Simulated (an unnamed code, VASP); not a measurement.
## AlGaN2: VASP beside the unnamed code

```
CELL_PARAMETERS angstrom
4.68094 -2.70138 -0.00040
-3.12051 -0.00054 -5.05233
3.11969 5.40114 0.00109
ATOMIC_POSITIONS crystal
Al 0.33457 0.00143 0.00271
Al 0.83632 0.00265 0.24892
Al 0.91558 0.50084 0.12584
Al 0.41749 0.50116 0.37276
Ga 0.33292 0.99988 0.49715
Ga 0.83117 0.99865 0.75131
Ga 0.91840 0.50069 0.62464
Ga 0.41628 0.49995 0.87786
N 0.65197 0.62769 0.16187
N 0.14598 0.61727 0.39835
N 0.63730 0.61702 0.64997
N 0.14315 0.62734 0.91276
N 0.72463 0.12514 0.03638
N 0.22627 0.12706 0.27590
N 0.73087 0.11966 0.52520
N 0.22910 0.11756 0.78438
```

Alike in both runs: functional LDA; k mesh 4 × 4 × 4; occupations gaussian, width 0.1 eV; no spin polarisation.

The unnamed code relaxed the structure, and its values are those at the end. VASP's run is a single point on that final structure, the one shown.

|  | VASP | unnamed code |
| --- | --- | --- |
| version | VASP 6.6.1 | unnamed code |
| potentials or method | VASP PAW LDA potentials, release 64 (Al, Ga_d, N) | scalar-relativistic, plane waves, PAW |
| plane-wave cutoff (eV) | 600 | 420 |
| valence electrons in the cell | 104 | 104 |

|  | VASP | unnamed code | unnamed code less VASP |
| --- | --- | --- | --- |
| gap on the k mesh at the Fermi level (eV) | 3.21 | 3.20 | -0.010 |
| least direct gap on the mesh (eV) | 3.21 | 3.20 | -0.010 |
| pressure (GPa) | 0.5 | -0.2 | -0.77 |
| rms of the force components (eV/Å) | 0.020 | 0.014 | -0.0058 |

The unnamed code warns that its potentials were made for another functional, while VASP's fit it. LDA's correlation is that of Perdew and Zunger in VASP and of Perdew and Wang (1992) in the unnamed code.

Time and hardware:

- unnamed code: 27 s of wall time on 8 threads of an Arm Neoverse V1, started by `dft run input.yaml --threads 8 --pin off --max-ram 22528MiB --backend cpu --events-out ev --progress --plain --runs-dir out`.

Each run was timed once on a shared host, so it is rough. The unnamed code's time covers its whole relaxation, of 4 steps. The unnamed code was a development build.
